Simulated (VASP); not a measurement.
A run of VASP 6.6.1 is set up as follows.

The input POSCAR:

```
TiCo3H
1.0
    3.5859000709      0.0000000000      0.0000000000
    0.0000000000      3.5859000709      0.0000000000
    0.0000000000      0.0000000000      3.5859000709
Ti Co H
1 3 1
Direct
    0.0000000000      0.0000000000      0.0000000000
    0.0000000000      0.5000000000      0.5000000000
    0.5000000000      1.0000000000      0.5000000000
    0.5000000000      0.5000000000      1.0000000000
    0.5000000000      0.5000000000      0.5000000000
```

Contents of INCAR.step1:

```
SYSTEM = TiCo3H
PREC = Accurate
ENCUT = 520
ISMEAR = 0
SIGMA = 0.1
LREAL = .False.
LASPH = .True.
NELM = 150
ISPIN = 2
MAGMOM = -0.71 1.45 1.45 1.45 0
LMAXMIX = 4
NBANDS = 32
GGA = PE
ALGO = Normal
EDIFF = 1E-4
LWAVE = .True.
LCHARG = .False.
```

The input INCAR.step2:

```
SYSTEM = TiCo3H
PREC = Accurate
ENCUT = 520
EDIFF = 1E-6
ISMEAR = 0
SIGMA = 0.1
LREAL = .False.
LASPH = .True.
NELM = 150
ALGO = Normal
ISIF = 2
LWAVE = .False.
LCHARG = .True.
ISPIN = 2
MAGMOM = -0.71 1.45 1.45 1.45 0
LORBIT = 11
LMAXMIX = 4
METAGGA = R2SCAN
LMIXTAU = .True.
LELF = .True.
LVHAR = .True.
NBANDS = 32
ISTART = 1
```

File KPOINTS:

```
Automatic mesh
0
Gamma
  6 6 6
  0 0 0
```

Potentials or basis: VASP PAW PBE potentials, release 64 (Ti_sv, Co, H).

The run is started by

```sh
$ cat potpaw_PBE.64/Ti_sv/POTCAR potpaw_PBE.64/Co/POTCAR potpaw_PBE.64/H/POTCAR > POTCAR
$ cp INCAR.step1 INCAR
$ mpirun -np 1 vasp_std > vasp.out
$ cp INCAR.step2 INCAR
$ mpirun -np 1 vasp_std > vasp.out
```

(1) Estimate the band gap on the k mesh.

(2) Estimate the pressure.

(3) What does it give for the net moment?

## Answers

(1) zero (filled and empty bands overlap).

(2) 0.3 GPa.

(3) 0.03 μB per cell.

Caveat: the moments typed at the start vanished in this run; the PAW data sets were made with another functional, which shifts forces and pressure a little.

Timing: the r2SCAN single point behind this (5 atoms in its input) took 2.5 min of wall time on one MPI rank of AMD EPYC 9R45 (Zen 5). The host was shared with other jobs.
